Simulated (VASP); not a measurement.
# Cu (P6_3/mmc) in VASP: single point with LDA

Aim: the single point of Cu with LDA.

Program: VASP 6.6.1. These are calculated values, not measurements. Logs are shortened: lines on timing, memory, paths and dates and some standing lists are left out, and cuts for length are marked.

**1. The cell of the first run**

It takes space group P6_3/mmc (No. 194, hexagonal). The conventional cell has a = 2.531 Å, b = 2.531 Å, c = 8.262 Å, α = 90.00°, β = 90.00°, γ = 120.00°. Cu (site symmetry -3m) has 12 Cu at 2.53 Å within 3.3 Å. Cu (site symmetry -6m2) has 12 Cu at 2.53 Å within 3.3 Å.

This isn't the form of Cu at room conditions, which is fcc.

**2. Single point, LDA**

File INCAR:

```
PREC = Accurate
ENCUT = 600
EDIFF = 1E-6
ISMEAR = -1
SIGMA = 0.1
LREAL = False
LASPH = True
NELM = 120
ALGO = Normal
ISIF = 2
LWAVE = False
LCHARG = False
NBANDS = 30
GGA_COMPAT = False
```

File KPOINTS:

```
regular mesh
0
Gamma
  3 3 1
```

File POSCAR:

```
Cu
1.0
    2.5307640000      0.0000000000      0.0000000000
   -1.2653820000      2.1917059150      0.0000000000
    0.0000000000      0.0000000000      8.2618150000
Cu
4
Direct
    0.0000000000      0.0000000000      0.0000000000
    0.3333330000      0.6666670000      0.2500000000
    0.0000000000      0.0000000000      0.5000000000
    0.6666670000      0.3333330000      0.7500000000
```

Potentials or basis: VASP PAW LDA potentials, release 64 (Cu).

Command:

```sh
cat potpaw_LDA.64/Cu/POTCAR > POTCAR
mpirun -np 1 vasp_std > vasp.out
```

OUTCAR:

```text
PREC = Accurate
   ENCUT = 600
   EDIFF = 1E-6
   ISMEAR = -1
   LREAL = False
   LASPH = True
   NELM = 120
   ISIF = 2

 ion  position               nearest neighbor table
   1  0.000  0.000  0.000-   2 2.53   4 2.53   4 2.53   2 2.53   4 2.53   2 2.53
   2  0.333  0.667  0.250-   1 2.53   3 2.53   1 2.53   3 2.53   1 2.53   3 2.53
   3  0.000  0.000  0.500-   2 2.53   4 2.53   4 2.53   2 2.53   4 2.53   2 2.53
   4  0.667  0.333  0.750-   1 2.53   3 2.53   1 2.53   3 2.53   1 2.53   3 2.53

  LATTYP: Found a hexagonal cell.
 ALAT       =     2.5307640000
 C/A-ratio  =     3.2645537079

  Lattice vectors:

 A1 = (   2.5307640000,   0.0000000000,   0.0000000000)
 A2 = (  -1.2653820000,   2.1917059150,   0.0000000000)
 A3 = (   0.0000000000,   0.0000000000,   8.2618150000)

Analysis of symmetry for initial positions (statically):
=====================================================================
 Subroutine PRICEL returns:
 Original cell was already a primitive cell.

 Routine SETGRP: Setting up the symmetry group for a
 hexagonal supercell.

 Subroutine GETGRP returns: Found 24 space group operations
 (whereof 12 operations were pure point group operations)
 out of a pool of 24 trial point group operations.

The static configuration has the point symmetry D_3d.
 The point group associated with its full space group is D_6h.

Analysis of symmetry for dynamics (positions and initial velocities):
=====================================================================
 Subroutine PRICEL returns:
 Original cell was already a primitive cell.

 Routine SETGRP: Setting up the symmetry group for a
 hexagonal supercell.

 Subroutine GETGRP returns: Found 24 space group operations
 (whereof 12 operations were pure point group operations)
 out of a pool of 24 trial point group operations.

The dynamic configuration has the point symmetry D_3d.
 The point group associated with its full space group is D_6h.

 Subroutine INISYM returns: Found 24 space group operations
 (whereof 12 operations are pure point group operations),
 and found     1 'primitive' translations

----------------------------------------------------------------------------------------

                                     Primitive cell

  volume of cell :      45.8257

  direct lattice vectors                    reciprocal lattice vectors
     2.530764000  0.000000000  0.000000000     0.395137595  0.228132797  0.000000000
    -1.265382000  2.191705915  0.000000000     0.000000000  0.456265593  0.000000000
     0.000000000  0.000000000  8.261815000     0.000000000  0.000000000  0.121038779

  length of vectors
     2.530764000  2.530764000  8.261815000     0.456265593  0.456265593  0.121038779

  position of ions in fractional coordinates (direct lattice)
     0.000000000  0.000000000  0.000000000
     0.333333000  0.666667000  0.250000000
     0.000000000  0.000000000  0.500000000
     0.666667000  0.333333000  0.750000000

  ion indices of the primitive-cell ions
   primitive index   ion index
                 1           1
                 2           2
                 3           3
                 4           4

----------------------------------------------------------------------------------------

 KPOINTS: regular mesh

Automatic generation of k-mesh.
 Grid dimensions read from file:
 generate k-points for:    3    3    1

 Generating k-lattice:

  Cartesian coordinates                     Fractional coordinates (reciprocal lattice)
     0.131712532  0.076044266  0.000000000     0.333333333  0.000000000  0.000000000
     0.000000000  0.152088531  0.000000000     0.000000000  0.333333333  0.000000000
     0.000000000  0.000000000  0.121038779     0.000000000  0.000000000  1.000000000

  Length of vectors
     0.152088531  0.152088531  0.121038779

  Shift w.r.t. Gamma in fractional coordinates (k-lattice)
     0.000000000  0.000000000  0.000000000

 Subroutine IBZKPT returns following result:
 ===========================================

 Found      3 irreducible k-points:

 Following reciprocal coordinates:
            Coordinates               Weight
  0.000000  0.000000  0.000000      1.000000
  0.333333  0.000000  0.000000      6.000000
  0.333333  0.333333  0.000000      2.000000
   k-points           NKPTS =      3   k-points in BZ     NKDIM =      3   number of bands    NBANDS=     30
   number of dos      NEDOS =    301   number of ions     NIONS =      4
   total plane-waves  NPLWV =  28000
   dimension x,y,z NGX =    20 NGY =   20 NGZ =   70
   dimension x,y,z NGXF=    40 NGYF=   40 NGZF=  140
   ions per type =               4
   NGX,Y,Z   is equivalent  to a cutoff of  13.14, 13.14, 14.09 a.u.
   NGXF,Y,Z  is equivalent  to a cutoff of  26.28, 26.28, 28.17 a.u.
 SYSTEM =  unknown system
   PREC   = accura    normal or accurate (medium, high low for compatibility)
   ISTART =      0    job   : 0-new  1-cont  2-samecut
   ICHARG =      2    charge: 1-file 2-atom 10-const
   ISPIN  =      1    spin polarized calculation?
   LNONCOLLINEAR =      F non collinear calculations
   LSORBIT =      F    spin-orbit coupling
   LASPH  =      T    aspherical Exc in radial PAW
   ENCUT  =  600.0 eV  44.10 Ry    6.64 a.u.   5.05  5.05 16.50*2*pi/ulx,y,z
   NELM   =    120;   NELMIN=  2; NELMDL= -5     # of ELM steps
   EDIFF  = 0.1E-05   stopping-criterion for ELM
   LREAL  =      F    real-space projection
   EDIFFG = 0.1E-04   stopping-criterion for IOM
   NSW    =      0    number of steps for IOM
   IBRION =     -1    ionic relax: 0-MD 1-quasi-New 2-CG
   NFREE  =      0    steps in history (QN), initial steepest desc. (CG)
   ISIF   =      2    stress and relaxation
   ISYM   =      2    0-nonsym 1-usesym 2-fastsym
   POTIM  = 0.5000    time-step for ionic-motion
   TEBEG  =    0.0;   TEEND  =   0.0 temperature during run
   PSTRESS=    0.0 pullay stress
   NELECT =      44.0000    total number of electrons
   NUPDOWN=      -1.0000    fix difference up-down
   EMIN   =  10.00;   EMAX   =-10.00  energy-range for DOS
   EFERMI =   0.00;   METHOD = LEGACY
   ISMEAR =    -1;   SIGMA  =   0.10  broadening in eV -4-tet -1-fermi 0-gaus
   EFERMI_NEDOS =   21; number of points for ismear=-14 and -15
   IALGO  =     38    algorithm
   IMIX   =      4    mixing-type and parameters
     AMIX     =   0.40;   BMIX     =  1.00
     AMIX_MAG =   1.60;   BMIX_MAG =  1.00
  volume/ion in A,a.u.               =      11.46        77.31
  Fermi-wavevector in a.u.,A,eV,Ry     =   1.615062  3.052025 35.489790  2.608426
  Thomas-Fermi vector in A             =   2.709870
   LORBIT       =      0    0 simple, 1 ext, 2 COOP (PROOUT), +10 PAW based schemes
   GGA     = CA    functional components
   LHFCALC =     F    Hartree Fock is set to
   AEXX    =    0.0000 exact exchange contribution
   IVDW    =     0    specifies the selected vdW correction
   LEPSILON=     F    determine dielectric tensor
   LRPA    =     F    only Hartree local field effects (RPA)
 non-spin polarized calculation
  energy-cutoff  :      600.00
  volume of cell :       45.83
 maximum number of plane-waves:      1551
   NGX = 11   NGY = 11   NGZ = 33

 number of electron      44.0000004 magnetization

 Free energy of the ion-electron system (eV)
  ---------------------------------------------------
  ext. energy  EPLUGINS =         0.00000000
  ---------------------------------------------------
  free energy    TOTEN  =       -19.31990129 eV

  energy without entropy =      -19.14259978  energy(sigma->0) =      -19.23125053

 E-fermi :   6.5998     XC(G=0): -13.2835

 val. band max:        6.5297896060   @ k =   0.3333   0.0000   0.0000
 cond. band min:       6.6373810216   @ k =   0.0000   0.0000   0.0000
 fundamental gap:      0.1075914156
 Fermi energy:         6.5998093755

 k-point     1 :       0.0000    0.0000    0.0000
  band No.  band energies     occupation
      1      -1.8566      2.00000
      2       0.2946      2.00000
      3       0.3200      2.00000
      4       2.4031      2.00000
      5       4.2295      2.00000
      6       4.2425      2.00000
      7       4.4867      2.00000
      8       4.5285      2.00000
      9       4.5285      2.00000
     10       4.5535      2.00000
     11       4.5535      2.00000
     12       4.7233      2.00000
     13       4.7233      2.00000
     14       4.7839      2.00000
     15       4.7839      2.00000
     16       5.2289      2.00000
     17       5.2289      2.00000
     18       5.4629      1.99998
     19       5.4629      1.99998
     20       5.6461      1.99986
     21       5.6461      1.99986
     22       5.9383      1.99732
     23       5.9383      1.99732
     24       6.6374      0.81432
     25      11.5839      0.00000
     26      20.4145      0.00000
     27      20.4166      0.00000
     28      29.2704      0.00000
     29      29.8926      0.00000
     30      29.9835      0.00000

 k-point     2 :       0.3333    0.0000    0.0000
  band No.  band energies     occupation
      1       1.3435      2.00000
      2       2.4172      2.00000
      3       2.4237      2.00000
      4       3.2308      2.00000
      5       3.5757      2.00000
      6       3.7183      2.00000
      7       3.7998      2.00000
      8       4.1686      2.00000
      9       4.3993      2.00000
     10       4.6004      2.00000
     11       4.6287      2.00000
     12       4.9676      2.00000
     13       5.1441      2.00000
     14       5.1798      2.00000
     15       5.2681      2.00000
     16       5.6744      1.99981
     17       5.6924      1.99977
     18       5.7328      1.99966
     19       5.7905      1.99939
     20       5.8342      1.99905
     21       6.0270      1.99351
     22       6.4793      1.53885
     23       6.5298      1.33646
     24      12.2710      0.00000
     25      12.7443      0.00000
     26      15.0357      0.00000
     27      17.0714      0.00000
     28      17.1240      0.00000
     29      22.2584      0.00000
     30      22.3456      0.00000

 k-point     3 :       0.3333    0.3333    0.0000
  band No.  band energies     occupation
      1       3.4799      2.00000
      2       3.5046      2.00000
      3       3.5046      2.00000
      4       3.5336      2.00000
      5       3.5336      2.00000
      6       3.5782      2.00000
      7       3.7662      2.00000
      8       3.7662      2.00000
      9       4.2962      2.00000
     10       4.3425      2.00000
     11       4.3425      2.00000
     12       4.3634      2.00000
     13       5.1127      2.00000
     14       5.1127      2.00000
     15       5.5149      1.99996
     16       5.5149      1.99996
     17       5.7736      1.99948
     18       5.8218      1.99916
     19       5.8218      1.99916
     20       5.8824      1.99847
     21      10.9705      0.00000
     22      10.9705      0.00000
     23      11.1716      0.00000
     24      11.8200      0.00000
     25      12.5358      0.00000
     26      12.5358      0.00000
     27      13.9605      0.00000
     28      13.9605      0.00000
     29      14.7582      0.00000
     30      18.7667      0.00000

------------------------ aborting loop because EDIFF is reached ----------------------------------------

  FORCE on cell =-STRESS in cart. coord.  units (eV):
  Direction    XX          YY          ZZ          XY          YZ          ZX
  --------------------------------------------------------------------------------------
  -------------------------------------------------------------------------------------
  Total       -2.4212356     -2.4212356     -2.3706284      0.0000000      0.0000000      0.0000000
  in kB      -84.6521979    -84.6521979    -82.8828494      0.0000000      0.0000000      0.0000000
  external PRESSURE =     -84.0624150 kB  Pullay stress =       0.0000000 kB

 VOLUME and BASIS-vectors are now :
 -----------------------------------------------------------------------------
  energy-cutoff  :      600.00
  volume of cell :       45.83
      direct lattice vectors                 reciprocal lattice vectors
     2.530764000  0.000000000  0.000000000     0.395137595  0.228132797  0.000000000
    -1.265382000  2.191705915  0.000000000     0.000000000  0.456265593  0.000000000
     0.000000000  0.000000000  8.261815000     0.000000000  0.000000000  0.121038779

 POSITION                                       TOTAL-FORCE (eV/Angst)
 -----------------------------------------------------------------------------------
      0.00000      0.00000      0.00000        -0.000000      0.000000      0.000000
     -0.00000      1.46114      2.06545        -0.000000     -0.000000     -0.000000
      0.00000      0.00000      4.13091         0.000000      0.000000      0.000000
      1.26538      0.73057      6.19636         0.000000      0.000000     -0.000000
 -----------------------------------------------------------------------------------
    total drift:                                0.000000     -0.000000      0.000000

  FREE ENERGIE OF THE ION-ELECTRON SYSTEM (eV)
  ---------------------------------------------------
  free  energy   TOTEN  =       -19.3199012927 eV

  energy  without entropy=      -19.1425997758  energy(sigma->0) =      -19.23125053
```

Run time: 6.8 s. Hardware: 1 thread of Intel Xeon 8481C, shared host; peak memory 0.14 GiB.

Results:

| Quantity | Value |
| --- | --- |
| Free energy | -19.3199 eV |
| Pressure | -8.4 GPa |
| Band gap on the k mesh | zero (bands 22 and 23 overlap by 5.03 eV) |

Caveat: the k points lie up to 0.96 Å⁻¹ apart, too coarse for converged energies and pressures of a metal.

The gap in the log of VASP goes by the Fermi energy; the results here count the filled bands.